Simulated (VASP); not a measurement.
# FeCo3 (Pm-3m) in VASP: notebook

FeCo3 is run at these levels: PBEsol; tasks: single point.

All numbers are computed with VASP 6.6.1; they aren't measurements. Logs are shortened: lines on timing, memory, paths and dates and some standing lists are left out, and cuts for length are marked.

## (1) The cell of the first run

The structure is cubic, space group Pm-3m (No. 221). Conventional cell: a = 3.439 Å, b = 3.439 Å, c = 3.439 Å, α = 90.00°, β = 90.00°, γ = 90.00°. Fe (site symmetry m-3m) has 12 Co at 2.43 Å within 3.2 Å. Co (site symmetry 4/mmm) has 4 Fe at 2.43 Å and 8 Co at 2.43 Å within 3.2 Å.

## (2) Single point, PBEsol

File INCAR:

```
SYSTEM = FeCo3
PREC = Accurate ; ENCUT = 520
EDIFF = 1E-6 ; ISMEAR = 0
SIGMA = 0.1 ; LREAL = .FALSE.
LASPH = .TRUE. ; NELM = 80
ALGO = Normal ; ISIF = 2
LWAVE = .FALSE. ; LCHARG = .FALSE.
GGA = PS ; NBANDS = 26
```

File KPOINTS:

```
Automatic mesh
0
G
  12 12 12
  0 0 0
```

File POSCAR:

```
FeCo3
1.0
    3.4387848610      0.0000000000      0.0000000000
    0.0000000000      3.4387848610      0.0000000000
    0.0000000000      0.0000000000      3.4387848610
Fe Co
1 3
Direct
    0.0000000000      0.0000000000      0.0000000000
    0.5000000000      0.5000000000      0.0000000000
    0.5000000000      0.0000000000      0.5000000000
    0.0000000000      0.5000000000      0.5000000000
```

Potentials or basis: VASP PAW PBE potentials, release 64 (Fe, Co).

Run with:

```console
$ cat potpaw_PBE.64/Fe/POTCAR potpaw_PBE.64/Co/POTCAR > POTCAR
$ mpirun -np 1 vasp_std > vasp.out
```

OUTCAR:

```text
SYSTEM = FeCo3
   PREC = Accurate
   ENCUT = 520
   EDIFF = 1E-6
   ISMEAR = 0
   LREAL = .FALSE.
   LASPH = .TRUE.
   NELM = 80
   ISIF = 2
   GGA = PS

 ion  position               nearest neighbor table
   1  0.000  0.000  0.000-   2 2.43   3 2.43   4 2.43   3 2.43   4 2.43   2 2.43   4 2.43   4 2.43
                             2 2.43   3 2.43   3 2.43   2 2.43
   2  0.500  0.500  0.000-   1 2.43   3 2.43   4 2.43   3 2.43   4 2.43   1 2.43   3 2.43   3 2.43
                             1 2.43   4 2.43   4 2.43   1 2.43
   3  0.500  0.000  0.500-   1 2.43   2 2.43   4 2.43   1 2.43   2 2.43   2 2.43   4 2.43   2 2.43
                             1 2.43   4 2.43   1 2.43   4 2.43
   4  0.000  0.500  0.500-   1 2.43   2 2.43   3 2.43   1 2.43   2 2.43   1 2.43   3 2.43   1 2.43
                             2 2.43   3 2.43   2 2.43   3 2.43

  LATTYP: Found a simple cubic cell.
 ALAT       =     3.4387848610

  Lattice vectors:

 A1 = (   3.4387848610,   0.0000000000,   0.0000000000)
 A2 = (   0.0000000000,   3.4387848610,   0.0000000000)
 A3 = (   0.0000000000,   0.0000000000,   3.4387848610)

Analysis of symmetry for initial positions (statically):
=====================================================================
 Subroutine PRICEL returns:
 Original cell was already a primitive cell.

 Routine SETGRP: Setting up the symmetry group for a
 simple cubic supercell.

 Subroutine GETGRP returns: Found 48 space group operations
 (whereof 48 operations were pure point group operations)
 out of a pool of 48 trial point group operations.

The static configuration has the point symmetry O_h .

Analysis of symmetry for dynamics (positions and initial velocities):
=====================================================================
 Subroutine PRICEL returns:
 Original cell was already a primitive cell.

 Routine SETGRP: Setting up the symmetry group for a
 simple cubic supercell.

 Subroutine GETGRP returns: Found 48 space group operations
 (whereof 48 operations were pure point group operations)
 out of a pool of 48 trial point group operations.

The dynamic configuration has the point symmetry O_h .

 Subroutine INISYM returns: Found 48 space group operations
 (whereof 48 operations are pure point group operations),
 and found     1 'primitive' translations

----------------------------------------------------------------------------------------

                                     Primitive cell

[... 94 lines left out ...]
   EDIFF  = 0.1E-05   stopping-criterion for ELM
   LREAL  =      F    real-space projection
   EDIFFG = 0.1E-04   stopping-criterion for IOM
   NSW    =      0    number of steps for IOM
   IBRION =     -1    ionic relax: 0-MD 1-quasi-New 2-CG
   NFREE  =      0    steps in history (QN), initial steepest desc. (CG)
   ISIF   =      2    stress and relaxation
   ISYM   =      2    0-nonsym 1-usesym 2-fastsym
   POTIM  = 0.5000    time-step for ionic-motion
   TEBEG  =    0.0;   TEEND  =   0.0 temperature during run
   PSTRESS=    0.0 pullay stress
   NELECT =      35.0000    total number of electrons
   NUPDOWN=      -1.0000    fix difference up-down
   EMIN   =  10.00;   EMAX   =-10.00  energy-range for DOS
   EFERMI =   0.00;   METHOD = LEGACY
   ISMEAR =     0;   SIGMA  =   0.10  broadening in eV -4-tet -1-fermi 0-gaus
   EFERMI_NEDOS =   21; number of points for ismear=-14 and -15
   IALGO  =     38    algorithm
   IMIX   =      4    mixing-type and parameters
     AMIX     =   0.40;   BMIX     =  1.00
     AMIX_MAG =   1.60;   BMIX_MAG =  1.00
  volume/ion in A,a.u.               =      10.17        68.60
  Fermi-wavevector in a.u.,A,eV,Ry     =   1.557253  2.942781 32.994630  2.425037
  Thomas-Fermi vector in A             =   2.660930
   LORBIT       =      0    0 simple, 1 ext, 2 COOP (PROOUT), +10 PAW based schemes
   GGA     = PS    functional components
   LHFCALC =     F    Hartree Fock is set to
   AEXX    =    0.0000 exact exchange contribution
   IVDW    =     0    specifies the selected vdW correction
   LEPSILON=     F    determine dielectric tensor
   LRPA    =     F    only Hartree local field effects (RPA)
 non-spin polarized calculation
 Gauss-broadening in eV      SIGMA  =   0.10
  energy-cutoff  :      520.00
  volume of cell :       40.66
 maximum number of plane-waves:      1109
 NGX is ok and might be reduce to    28
   NGX = 13   NGY = 13   NGZ = 13

 number of electron      35.0000014 magnetization

 Free energy of the ion-electron system (eV)
  ---------------------------------------------------
  ext. energy  EPLUGINS =         0.00000000
  ---------------------------------------------------
  free energy    TOTEN  =       -31.58493571 eV

  energy without entropy =      -31.54593767  energy(sigma->0) =      -31.56543669

 E-fermi :   9.9068     XC(G=0): -13.9838

 val. band max:        9.9059477823   @ k =   0.4167   0.3333   0.0833
 cond. band min:       9.9117062729   @ k =   0.2500   0.2500   0.0000
 fundamental gap:      0.0057584906
 Fermi energy:         9.9067796000

 k-point     1 :       0.0000    0.0000    0.0000
  band No.  band energies     occupation
      1       0.7054      2.00000
      2       4.8892      2.00000
      3       4.8892      2.00000
      4       4.9645      2.00000
      5       5.6017      2.00000
      6       5.6017      2.00000
[... 685 lines left out ...]
     25      19.7147      0.00000
     26      22.1134      0.00000

 [... further k-points ...]

------------------------ aborting loop because EDIFF is reached ----------------------------------------

  FORCE on cell =-STRESS in cart. coord.  units (eV):
  Direction    XX          YY          ZZ          XY          YZ          ZX
  --------------------------------------------------------------------------------------
  -------------------------------------------------------------------------------------
  Total       -2.2204896     -2.2204896     -2.2204896      0.0000000      0.0000000     -0.0000000
  in kB      -87.4871595    -87.4871595    -87.4871595      0.0000000      0.0000000     -0.0000000
  external PRESSURE =     -87.4871595 kB  Pullay stress =       0.0000000 kB

 VOLUME and BASIS-vectors are now :
 -----------------------------------------------------------------------------
  energy-cutoff  :      520.00
  volume of cell :       40.66
      direct lattice vectors                 reciprocal lattice vectors
     3.438784861  0.000000000  0.000000000     0.290800396  0.000000000  0.000000000
     0.000000000  3.438784861  0.000000000     0.000000000  0.290800396  0.000000000
     0.000000000  0.000000000  3.438784861     0.000000000  0.000000000  0.290800396

 POSITION                                       TOTAL-FORCE (eV/Angst)
 -----------------------------------------------------------------------------------
      0.00000      0.00000      0.00000         0.000000      0.000000      0.000000
      1.71939      1.71939      0.00000         0.000000      0.000000      0.000000
      1.71939      0.00000      1.71939         0.000000      0.000000      0.000000
      0.00000      1.71939      1.71939         0.000000      0.000000      0.000000
 -----------------------------------------------------------------------------------
    total drift:                                0.000000      0.000000      0.000000

  FREE ENERGIE OF THE ION-ELECTRON SYSTEM (eV)
  ---------------------------------------------------
  free  energy   TOTEN  =       -31.5849357100 eV

  energy  without entropy=      -31.5459376702  energy(sigma->0) =      -31.56543669
```

stdout:

```text
POSCAR found type information on POSCAR FeCo
 POSCAR found :  2 types and       4 ions
 scaLAPACK will be used
 -----------------------------------------------------------------------------
|                                                                             |
|                                                                             |
|     You enforced a specific xc type in the INCAR file but a different       |
|     I HOPE YOU KNOW WHAT YOU ARE DOING!                                     |
|                                                                             |
 -----------------------------------------------------------------------------

 LDA part: xc-table for (Slater+PW92), standard interpolation
 POSCAR, INCAR and KPOINTS ok, starting setup
 FFT: planning ... GRIDC
 FFT: planning ... GRID_SOFT
 FFT: planning ... GRID
 WAVECAR not read
 entering main loop
```

Run time: 39 s. Hardware: 1 thread of Intel Xeon 6975P-C (Granite Rapids), shared host; peak memory 0.21 GiB.

What came out:

| Property | Result |
| --- | --- |
| Free energy | -31.5849 eV |
| Pressure | -8.7 GPa |
| Band gap on the k mesh | zero (an odd number of electrons rules out a gap without spin polarisation) |

Caveat: the cell stands under tension; the PAW data sets were made with another functional, which shifts forces and pressure a little; the run has no spin polarisation. Spin polarisation is off, so any magnetic state and its effect on volume and gap are missing.

## (3) Single point, PBEsol

This run uses another cell than the first one, of 10.61 Å³/atom.

File INCAR:

```
SYSTEM = FeCo3
  ALGO = Normal
  EDIFF = 1E-6
  ENCUT = 520
  GGA = PS
  ISIF = 2
  ISMEAR = 0
  LASPH = .TRUE.
  LCHARG = .FALSE.
  LREAL = .FALSE.
  LWAVE = .FALSE.
  NBANDS = 26
  NELM = 60
  PREC = Accurate
  SIGMA = 0.1
```

File KPOINTS:

```
k-points
0
G
  12 12 12
  0 0 0
```

File POSCAR:

```
FeCo3
1.0
    3.4879169971      0.0000000000      0.0000000000
    0.0000000000      3.4879169971      0.0000000000
    0.0000000000      0.0000000000      3.4879169971
Fe Co
1 3
Direct
    0.0000000000      0.0000000000      0.0000000000
    0.5000000000      0.5000000000      0.0000000000
    0.5000000000      0.0000000000      0.5000000000
    0.0000000000      0.5000000000      0.5000000000
```

Potentials or basis: VASP PAW PBE potentials, release 64 (Fe, Co).

Run with:

```console
$ cat potpaw_PBE.64/Fe/POTCAR potpaw_PBE.64/Co/POTCAR > POTCAR
$ mpirun -np 1 vasp_std > vasp.out
```

OUTCAR:

```text
SYSTEM = FeCo3
   EDIFF = 1E-6
   ENCUT = 520
   GGA = PS
   ISIF = 2
   ISMEAR = 0
   LASPH = .TRUE.
   LREAL = .FALSE.
   NELM = 60
   PREC = Accurate

 ion  position               nearest neighbor table
   1  0.000  0.000  0.000-   2 2.47   3 2.47   4 2.47   3 2.47   4 2.47   2 2.47   4 2.47   4 2.47
                             2 2.47   3 2.47   3 2.47   2 2.47
   2  0.500  0.500  0.000-   1 2.47   3 2.47   4 2.47   3 2.47   4 2.47   1 2.47   3 2.47   3 2.47
                             1 2.47   4 2.47   4 2.47   1 2.47
[... 902 lines left out ...]
  --------------------------------------------------------------------------------------
  -------------------------------------------------------------------------------------
  Total       -4.9085941     -4.9085941     -4.9085941      0.0000000      0.0000000     -0.0000000
  in kB     -185.3400512   -185.3400512   -185.3400512      0.0000000      0.0000000     -0.0000000
  external PRESSURE =    -185.3400512 kB  Pullay stress =       0.0000000 kB

 VOLUME and BASIS-vectors are now :
 -----------------------------------------------------------------------------
  energy-cutoff  :      520.00
  volume of cell :       42.43
      direct lattice vectors                 reciprocal lattice vectors
     3.487916997  0.000000000  0.000000000     0.286704070  0.000000000  0.000000000
     0.000000000  3.487916997  0.000000000     0.000000000  0.286704070  0.000000000
     0.000000000  0.000000000  3.487916997     0.000000000  0.000000000  0.286704070

 POSITION                                       TOTAL-FORCE (eV/Angst)
 -----------------------------------------------------------------------------------
      0.00000      0.00000      0.00000         0.000000      0.000000      0.000000
      1.74396      1.74396      0.00000         0.000000      0.000000      0.000000
      1.74396      0.00000      1.74396         0.000000      0.000000      0.000000
      0.00000      1.74396      1.74396         0.000000      0.000000      0.000000
 -----------------------------------------------------------------------------------
    total drift:                                0.000000      0.000000      0.000000

  FREE ENERGIE OF THE ION-ELECTRON SYSTEM (eV)
  ---------------------------------------------------
  free  energy   TOTEN  =       -31.4308953836 eV

  energy  without entropy=      -31.3888621152  energy(sigma->0) =      -31.40987875
```

OSZICAR:

```text
N       E                     dE             d eps       ncg     rms          rms(c)
DAV:   1     0.227852280751E+03    0.22785E+03   -0.15364E+04  4512   0.179E+03
DAV:   2    -0.250104305249E+02   -0.25286E+03   -0.23878E+03  4376   0.337E+02
DAV:   3    -0.376441316578E+02   -0.12634E+02   -0.11654E+02  4508   0.106E+02
DAV:   4    -0.378440427928E+02   -0.19991E+00   -0.19883E+00  4750   0.137E+01
DAV:   5    -0.378512598042E+02   -0.72170E-02   -0.72164E-02  6314   0.207E+00    0.228E+01
DAV:   6    -0.324659947818E+02    0.53853E+01   -0.46155E+01  4482   0.973E+01    0.974E+00
DAV:   7    -0.375803079712E+02   -0.51143E+01   -0.27646E+01  5106   0.921E+01    0.301E+01
DAV:   8    -0.315769205068E+02    0.60034E+01   -0.52069E+00  5320   0.660E+01    0.530E+00
DAV:   9    -0.314609372630E+02    0.11598E+00   -0.96745E-01  6120   0.135E+01    0.154E+00
DAV:  10    -0.314412133154E+02    0.19724E-01   -0.96497E-02  4878   0.488E+00    0.911E-01
DAV:  11    -0.314321950099E+02    0.90183E-02   -0.11742E-02  5314   0.153E+00    0.211E-01
DAV:  12    -0.314309063616E+02    0.12886E-02   -0.11279E-03  4680   0.374E-01    0.621E-02
DAV:  13    -0.314309012471E+02    0.51145E-05   -0.85156E-05  4964   0.127E-01    0.290E-02
DAV:  14    -0.314308958433E+02    0.54039E-05   -0.25354E-05  5250   0.626E-02    0.987E-03
DAV:  15    -0.314308953836E+02    0.45974E-06   -0.10330E-06  2792   0.118E-02
   1 F= -.31430895E+02 E0= -.31409879E+02  d E =-.420333E-01
```

Run time: 39 s. Hardware: 1 thread of Intel Xeon 6975P-C (Granite Rapids), shared host; peak memory 0.21 GiB.

Results:

```
Free energy            : -31.4309 eV
Pressure               : -18.5 GPa
Band gap on the k mesh : zero (an odd number of electrons rules out a gap without spin polarisation)
```

Caveat: the cell stands under tension; the PAW data sets were made with another functional, which shifts forces and pressure a little; the run has no spin polarisation.

## (4) Single point, PBEsol

This run uses another cell than the first one, of 11.05 Å³/atom.

File INCAR:

```
ALGO     = Fast           # electronic algorithm
EDIFF    = 1E-7           # SCF threshold, eV
ENCUT    = 520            # plane-wave cutoff, eV
GGA      = PS             # functional
ISIF     = 2              # what is computed and relaxed
ISMEAR   = 0              # smearing method
LASPH    = True           # aspherical terms in the spheres
LCHARG   = False          # write CHGCAR
LREAL    = False          # projectors in reciprocal space
LWAVE    = False          # write WAVECAR
NBANDS   = 26             # bands
NELM     = 80             # most SCF steps
PREC     = Accurate       # precision mode
SIGMA    = 0.1            # smearing width, eV
```

File KPOINTS:

```
k-points
0
Gamma
  12 12 12
```

File POSCAR:

```
FeCo3
1.0
    3.5357026200      0.0000000000      0.0000000000
    0.0000000000      3.5357026200      0.0000000000
    0.0000000000      0.0000000000      3.5357026200
Fe Co
1 3
Direct
    0.0000000000      0.0000000000      0.0000000000
    0.5000000000      0.5000000000      0.0000000000
    0.5000000000      0.0000000000      0.5000000000
    0.0000000000      0.5000000000      0.5000000000
```

Potentials or basis: VASP PAW PBE potentials, release 64 (Fe, Co).

Run with:

```console
$ cat potpaw_PBE.64/Fe/POTCAR potpaw_PBE.64/Co/POTCAR > POTCAR
$ mpirun -np 1 vasp_std > vasp.out
```

OUTCAR:

```text
EDIFF = 1E-7
   ENCUT = 520
   GGA = PS
   ISIF = 2
   ISMEAR = 0
   LASPH = True
   LREAL = False
   NELM = 80
   PREC = Accurate

 ion  position               nearest neighbor table
   1  0.000  0.000  0.000-   2 2.50   3 2.50   4 2.50   3 2.50   4 2.50   2 2.50   4 2.50   4 2.50
                             2 2.50   3 2.50   3 2.50   2 2.50
   2  0.500  0.500  0.000-   1 2.50   3 2.50   4 2.50   3 2.50   4 2.50   1 2.50   3 2.50   3 2.50
                             1 2.50   4 2.50   4 2.50   1 2.50
[... 903 lines left out ...]
  --------------------------------------------------------------------------------------
  -------------------------------------------------------------------------------------
  Total       -7.1630377     -7.1630377     -7.1630377      0.0000000     -0.0000000      0.0000000
  in kB     -259.6453985   -259.6453985   -259.6453985      0.0000000     -0.0000000      0.0000000
  external PRESSURE =    -259.6453985 kB  Pullay stress =       0.0000000 kB

 VOLUME and BASIS-vectors are now :
 -----------------------------------------------------------------------------
  energy-cutoff  :      520.00
  volume of cell :       44.20
      direct lattice vectors                 reciprocal lattice vectors
     3.535702620  0.000000000  0.000000000     0.282829216  0.000000000  0.000000000
     0.000000000  3.535702620  0.000000000     0.000000000  0.282829216  0.000000000
     0.000000000  0.000000000  3.535702620     0.000000000  0.000000000  0.282829216

 POSITION                                       TOTAL-FORCE (eV/Angst)
 -----------------------------------------------------------------------------------
      0.00000      0.00000      0.00000         0.000000      0.000000      0.000000
      1.76785      1.76785      0.00000         0.000000      0.000000      0.000000
      1.76785      0.00000      1.76785         0.000000      0.000000      0.000000
      0.00000      1.76785      1.76785         0.000000      0.000000      0.000000
 -----------------------------------------------------------------------------------
    total drift:                                0.000000      0.000000      0.000000

  FREE ENERGIE OF THE ION-ELECTRON SYSTEM (eV)
  ---------------------------------------------------
  free  energy   TOTEN  =       -31.1829965023 eV

  energy  without entropy=      -31.1378271592  energy(sigma->0) =      -31.16041183
```

OSZICAR:

```text
N       E                     dE             d eps       ncg     rms          rms(c)
DAV:   1     0.228202888122E+03    0.22820E+03   -0.15412E+04  4520   0.178E+03
DAV:   2    -0.248258474621E+02   -0.25303E+03   -0.23937E+03  4386   0.337E+02
DAV:   3    -0.374908756917E+02   -0.12665E+02   -0.11719E+02  4546   0.106E+02
DAV:   4    -0.376825703481E+02   -0.19169E+00   -0.19108E+00  4760   0.135E+01
[... 10 lines left out ...]
RMM:  15    -0.311829946794E+02   -0.74026E-05   -0.11813E-04  6019   0.643E-02    0.137E-02
RMM:  16    -0.311829962351E+02   -0.15556E-05   -0.18391E-05  6269   0.241E-02    0.189E-02
RMM:  17    -0.311829961340E+02    0.10107E-06   -0.30589E-06  5930   0.980E-03    0.702E-03
RMM:  18    -0.311829964101E+02   -0.27611E-06   -0.52164E-07  3735   0.414E-03    0.507E-03
RMM:  19    -0.311829965023E+02   -0.92193E-07   -0.10696E-07  2527   0.306E-03
   1 F= -.31182997E+02 E0= -.31160412E+02  d E =-.451693E-01
```

It took 53 s on 1 thread of Intel Xeon 6975P-C (Granite Rapids), shared host; peak memory 0.21 GiB.

Results:

```yaml
Free_energy: -31.1830 eV
Pressure: -26.0 GPa
Band_gap_on_the_k_mesh: zero (an odd number of electrons rules out a gap without spin polarisation)
```

Caveat: the cell stands under tension; the PAW data sets were made with another functional, which shifts forces and pressure a little; the run has no spin polarisation.

(Part 1 of 2 ends here.)
